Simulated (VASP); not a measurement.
# MnO (Fm-3m) in VASP: further runs

Runs on MnO. Level: PBE. Tasks: single point.

All numbers are computed with VASP 6.6.1; they aren't measurements. Logs are shortened: lines on timing, memory, paths and dates and some standing lists are left out, and cuts for length are marked.

## 1. The cell of the first run

Symmetry: Fm-3m, No. 225, cubic system. The conventional cell has a = 4.101 Å, b = 4.101 Å, c = 4.101 Å, α = 90.00°, β = 90.00°, γ = 90.00°. Within 2.7 Å of Mn (site symmetry m-3m) lie 6 O at 2.05 Å. Within 2.7 Å of O (site symmetry m-3m) lie 6 Mn at 2.05 Å.

## 2. Single point, PBE (8.62 Å³/atom)

Contents of INCAR:

```
SYSTEM = MnO
PREC = Accurate
ENCUT = 600
EDIFF = 1E-6
ISMEAR = 0
SIGMA = 0.05
LREAL = .False.
LASPH = .True.
NELM = 120
ALGO = Normal
ISIF = 2
LWAVE = .False.
LCHARG = .True.
GGA = PE
LELF = .True.
LVHAR = .True.
NBANDS = 16
GGA_COMPAT = .False.
```

Contents of KPOINTS:

```
regular mesh
0
Gamma
  14 14 14
  0 0 0
```

Contents of POSCAR:

```
MnO
1.0
    0.0000000000      2.0505518974      2.0505518974
    2.0505518974      0.0000000000      2.0505518974
    2.0505518974      2.0505518974      0.0000000000
Mn O
1 1
Direct
    0.0000000000      0.0000000000      0.0000000000
    0.5000000000      0.5000000000      0.5000000000
```

Potentials or basis: VASP PAW PBE potentials, release 64 (Mn_pv, O).

Launch:

```sh
cat potpaw_PBE.64/Mn_pv/POTCAR potpaw_PBE.64/O/POTCAR > POTCAR
mpirun -np 1 vasp_std > vasp.out
```

OUTCAR:

```text
SYSTEM = MnO
   PREC = Accurate
   ENCUT = 600
   EDIFF = 1E-6
   ISMEAR = 0
   LREAL = .False.
   LASPH = .True.
   NELM = 120
   ISIF = 2
   GGA = PE

 ion  position               nearest neighbor table
   1  0.000  0.000  0.000-   2 2.05   2 2.05   2 2.05   2 2.05   2 2.05   2 2.05
   2  0.500  0.500  0.500-   1 2.05   1 2.05   1 2.05   1 2.05   1 2.05   1 2.05

  LATTYP: Found a face centered cubic cell.
 ALAT       =     4.1011037948

  Lattice vectors:

 A1 = (   0.0000000000,   2.0505518974,   2.0505518974)
 A2 = (   2.0505518974,   0.0000000000,   2.0505518974)
 A3 = (   2.0505518974,   2.0505518974,   0.0000000000)

Analysis of symmetry for initial positions (statically):
=====================================================================
 Subroutine PRICEL returns:
 Original cell was already a primitive cell.

 Routine SETGRP: Setting up the symmetry group for a
 face centered cubic supercell.

 Subroutine GETGRP returns: Found 48 space group operations
 (whereof 48 operations were pure point group operations)
 out of a pool of 48 trial point group operations.

The static configuration has the point symmetry O_h .

Analysis of symmetry for dynamics (positions and initial velocities):
=====================================================================
 Subroutine PRICEL returns:
 Original cell was already a primitive cell.

 Routine SETGRP: Setting up the symmetry group for a
 face centered cubic supercell.

 Subroutine GETGRP returns: Found 48 space group operations
 (whereof 48 operations were pure point group operations)
 out of a pool of 48 trial point group operations.

The dynamic configuration has the point symmetry O_h .

 Subroutine INISYM returns: Found 48 space group operations
 (whereof 48 operations are pure point group operations),
 and found     1 'primitive' translations

----------------------------------------------------------------------------------------

                                     Primitive cell

  volume of cell :      17.2442

  direct lattice vectors                    reciprocal lattice vectors
     0.000000000  2.050551897  2.050551897    -0.243836794  0.243836794  0.243836794
     2.050551897  0.000000000  2.050551897     0.243836794 -0.243836794  0.243836794
     2.050551897  2.050551897  0.000000000     0.243836794  0.243836794 -0.243836794

  length of vectors
[... 74 lines left out ...]
   ISTART =      0    job   : 0-new  1-cont  2-samecut
   ICHARG =      2    charge: 1-file 2-atom 10-const
   ISPIN  =      1    spin polarized calculation?
   LNONCOLLINEAR =      F non collinear calculations
   LSORBIT =      F    spin-orbit coupling
   LASPH  =      T    aspherical Exc in radial PAW
   ENCUT  =  600.0 eV  44.10 Ry    6.64 a.u.   5.79  5.79  5.79*2*pi/ulx,y,z
   NELM   =    120;   NELMIN=  2; NELMDL= -5     # of ELM steps
   EDIFF  = 0.1E-05   stopping-criterion for ELM
   LREAL  =      F    real-space projection
   EDIFFG = 0.1E-04   stopping-criterion for IOM
   NSW    =      0    number of steps for IOM
   IBRION =     -1    ionic relax: 0-MD 1-quasi-New 2-CG
   NFREE  =      0    steps in history (QN), initial steepest desc. (CG)
   ISIF   =      2    stress and relaxation
   ISYM   =      2    0-nonsym 1-usesym 2-fastsym
   POTIM  = 0.5000    time-step for ionic-motion
   TEBEG  =    0.0;   TEEND  =   0.0 temperature during run
   PSTRESS=    0.0 pullay stress
   NELECT =      19.0000    total number of electrons
   NUPDOWN=      -1.0000    fix difference up-down
   EMIN   =  10.00;   EMAX   =-10.00  energy-range for DOS
   EFERMI =   0.00;   METHOD = LEGACY
   ISMEAR =     0;   SIGMA  =   0.05  broadening in eV -4-tet -1-fermi 0-gaus
   EFERMI_NEDOS =   21; number of points for ismear=-14 and -15
   IALGO  =     38    algorithm
   IMIX   =      4    mixing-type and parameters
     AMIX     =   0.40;   BMIX     =  1.00
     AMIX_MAG =   1.60;   BMIX_MAG =  1.00
  volume/ion in A,a.u.               =       8.62        58.18
  Fermi-wavevector in a.u.,A,eV,Ry     =   1.690877  3.195294 38.899926  2.859064
  Thomas-Fermi vector in A             =   2.772745
   LORBIT       =      0    0 simple, 1 ext, 2 COOP (PROOUT), +10 PAW based schemes
   GGA     = PE    functional components
   LHFCALC =     F    Hartree Fock is set to
   AEXX    =    0.0000 exact exchange contribution
   IVDW    =     0    specifies the selected vdW correction
   LEPSILON=     F    determine dielectric tensor
   LRPA    =     F    only Hartree local field effects (RPA)
 non-spin polarized calculation
 Gauss-broadening in eV      SIGMA  =   0.05
  energy-cutoff  :      600.00
  volume of cell :       17.24
 maximum number of plane-waves:       588
   NGX = 11   NGY = 11   NGZ = 11

 number of electron      19.0000003 magnetization

 Free energy of the ion-electron system (eV)
  ---------------------------------------------------
  ext. energy  EPLUGINS =         0.00000000
  ---------------------------------------------------
  free energy    TOTEN  =       -14.84970074 eV

  energy without entropy =      -14.84250086  energy(sigma->0) =      -14.84610080

 E-fermi :  10.3376     XC(G=0): -13.4315

 val. band max:       10.3357370236   @ k =   0.4286   0.2857   0.0000
 cond. band min:      10.3436636577   @ k =  -0.4286   0.1429   0.0714
 fundamental gap:      0.0079266341
 Fermi energy:        10.3375732073

 k-point     1 :       0.0000    0.0000    0.0000
  band No.  band energies     occupation
      1     -37.9305      2.00000
      2     -37.9305      2.00000
      3     -37.9305      2.00000
      4     -11.9443      2.00000
      5       5.5513      2.00000
      6       5.5513      2.00000
[... 433 lines left out ...]
      3     -37.9517      2.00000
      4     -11.1701      2.00000
      5       2.4053      2.00000
      6       4.1269      2.00000
[... 8 lines left out ...]
     15      26.2115      0.00000
     16      27.3377      0.00000

 [... further k-points ...]
[... 5 lines left out ...]
  --------------------------------------------------------------------------------------
  -------------------------------------------------------------------------------------
  Total        0.0987002      0.0987002      0.0987002      0.0000000      0.0000000     -0.0000000
  in kB        9.1703584      9.1703584      9.1703584      0.0000000      0.0000000     -0.0000000
  external PRESSURE =       9.1703584 kB  Pullay stress =       0.0000000 kB

 VOLUME and BASIS-vectors are now :
 -----------------------------------------------------------------------------
  energy-cutoff  :      600.00
  volume of cell :       17.24
      direct lattice vectors                 reciprocal lattice vectors
     0.000000000  2.050551897  2.050551897    -0.243836794  0.243836794  0.243836794
     2.050551897  0.000000000  2.050551897     0.243836794 -0.243836794  0.243836794
     2.050551897  2.050551897  0.000000000     0.243836794  0.243836794 -0.243836794

 POSITION                                       TOTAL-FORCE (eV/Angst)
 -----------------------------------------------------------------------------------
      0.00000      0.00000      0.00000         0.000000      0.000000      0.000000
      2.05055      2.05055      2.05055         0.000000     -0.000000      0.000000
 -----------------------------------------------------------------------------------
    total drift:                                0.000000     -0.000000     -0.000000

  FREE ENERGIE OF THE ION-ELECTRON SYSTEM (eV)
  ---------------------------------------------------
  free  energy   TOTEN  =       -14.8497007437 eV

  energy  without entropy=      -14.8425008639  energy(sigma->0) =      -14.84610080
```

OSZICAR:

```text
N       E                     dE             d eps       ncg     rms          rms(c)
DAV:   1     0.163377329214E+03    0.16338E+03   -0.11896E+04  3352   0.162E+03
DAV:   2    -0.110023089435E+02   -0.17438E+03   -0.16634E+03  3776   0.405E+02
DAV:   3    -0.172881795884E+02   -0.62859E+01   -0.62391E+01  3568   0.827E+01
DAV:   4    -0.173326762009E+02   -0.44497E-01   -0.44493E-01  3912   0.713E+00
DAV:   5    -0.173331961287E+02   -0.51993E-03   -0.51993E-03  3552   0.754E-01    0.169E+01
DAV:   6    -0.159455578250E+02    0.13876E+01   -0.14865E+01  4032   0.537E+01    0.125E+01
DAV:   7    -0.148748171641E+02    0.10707E+01   -0.42805E+00  3656   0.321E+01    0.642E+00
DAV:   8    -0.148624419282E+02    0.12375E-01   -0.33143E-01  3520   0.766E+00    0.115E+00
DAV:   9    -0.148505091267E+02    0.11933E-01   -0.42237E-02  3424   0.307E+00    0.260E-01
DAV:  10    -0.148497844257E+02    0.72470E-03   -0.32628E-03  4064   0.684E-01    0.114E-01
DAV:  11    -0.148497173817E+02    0.67044E-04   -0.51274E-04  3424   0.246E-01    0.402E-02
DAV:  12    -0.148496999332E+02    0.17449E-04   -0.76481E-05  3336   0.101E-01    0.116E-02
DAV:  13    -0.148497007437E+02   -0.81053E-06   -0.26094E-06  3496   0.176E-02
   1 F= -.14849701E+02 E0= -.14846101E+02  d E =-.719988E-02
```

Wall time 10 s (1 thread of Intel Xeon 6975P-C (Granite Rapids), shared host); peak memory 0.16 GiB.

Results:

| Item | Value |
| --- | --- |
| Free energy | -14.8497 eV |
| Pressure | 0.9 GPa |
| Band gap on the k mesh | zero (an odd number of electrons rules out a gap without spin polarisation) |

Caveat: an odd number of electrons without spin polarisation forces a metal; a magnetic or distorted state may lie lower; the run has no spin polarisation; semilocal functionals often make such compounds metallic where correlation or magnetic order opens a gap, which also shifts bond lengths.

(Continued in part 2 of 3.)
